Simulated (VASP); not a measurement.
Runs of VASP 6.6.1 on InAs. The structure is that of space group F-43m (No. 216), or close to it. The cells are those of the table. 

```csv
cell,smearing,gap on the mesh (eV),pressure (GPa)
"a = 4.123 Å, angles 60.0°, 2 atoms",gaussian 0.01 eV,(c),7.8
"a = 4.198 Å, angles 60.0°, 2 atoms",gaussian 0.1 eV,(b),3.2
"a = 3.936 Å, angles 60.0°, 2 atoms",gaussian 0.02 eV,0.86,25.4
"a = 4.057 Å, angles 60.0°, 2 atoms",gaussian 0.02 eV,0.41,(a)
```

Alike in all rows: task single point; level LDA; potentials or basis VASP PAW LDA potentials, release 64 (In_d, As); no spin polarisation; k mesh 10 × 10 × 10; cutoff (eV) 500.

Question: Fill in the values left out.

Answer: (a) 12.8; (b) none; (c) 0.17.

Caveats: the cell stands under pressure; spin-orbit coupling is left out, which moves the levels of the heavy elements; semilocal functionals underestimate gaps, and a narrow one can read as zero (at least some runs).

A k mesh can miss the band edges, and the runs leave out spin-orbit coupling on As, In.

Timing: 4 timed runs behind this (LDA single point; inputs of 2 atoms) took 15 to 35 s of wall time each, on one MPI rank of AMD EPYC (Zen 3) or Intel Xeon 8481C. Launch command: `mpirun -np 1 vasp_std > vasp.out`. The hosts were shared, so the times are rough.
